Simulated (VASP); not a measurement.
# InP: elastic constants with PBEsol

The system is InP.

```
In P
1.0
     0.00000    2.88787    2.88787
     2.88787    0.00000    2.88787
     2.88787    2.88787    0.00000
In P
1 1
Cartesian
  0.0000 0.0000 0.0000
  4.3318 4.3318 4.3318
```

```json
{
  "Program": "VASP 6.6.1",
  "Task": "elastic constants",
  "Functional": "PBEsol",
  "Potentials or basis": "VASP PAW PBE potentials, release 64 (In_d, P)",
  "Cutoff": "600 eV",
  "k mesh": "6 × 6 × 6",
  "Occupations": "gaussian, width 0.01 eV",
  "Spin": "no spin polarisation",
  "Dipole correction": "no",
  "Ions in elastic constants": "relaxed",
  "Further INCAR settings": "ALGO = Normal; EDIFF = 1e-08; IBRION = 6; POTIM = 0.015; NSW = 1; ISIF = 3"
}
```

```yaml
Elastic_constants_C11_C12_C44: 112, 72, 44 GPa
Voigt_bulk_modulus: 85 GPa
Highest_phonon_frequency_at_Γ_LO-TO_splitting_left_out: 316 cm⁻¹
```

Phonon frequencies in cm⁻¹ (negative: imaginary):
```tsv
q point	frequencies
(0.000, 0.000, 0.000)	0 0 0 316 316 316
```

Elastic tensor in Voigt notation (GPa, in the Cartesian axes of the cell as first typed):
```
112  72  72   0   0   0
 72 112  72   0   0   0
 72  72 112   0   0   0
  0   0   0  44   0   0
  0   0   0   0  44   0
  0   0   0   0   0  44
```

Clamped-ion elastic tensor (GPa):
```
112  72  72   0   0   0
 72 112  72   0   0   0
 72  72 112   0   0   0
  0   0   0  81   0   0
  0   0   0   0  81   0
  0   0   0   0   0  81
```

It took 11 min on 1 thread of Intel Xeon 8259CL (shared host), peak memory 0.28 GiB.

Pressure term: the cell is under a pressure of 4.0 GPa, the mean of the first three numbers on OUTCAR's first "in kB" line. By the convention of its IBRION = 6 tables, VASP leaves the pressure out of the nine constants of the upper-left block (C11, C12, …, C33). The slopes of stress against strain, which give the moduli and decide stability, include it. So 4.0 GPa was added to those nine, and the others, such as C44, are unchanged. That makes C11 112 GPa in place of 108, and the Voigt bulk modulus 85 GPa in place of 81.

Caveat: the cell is under stress, which shifts elastic constants; the PAW data sets were made with another functional, which shifts forces and pressure a little.
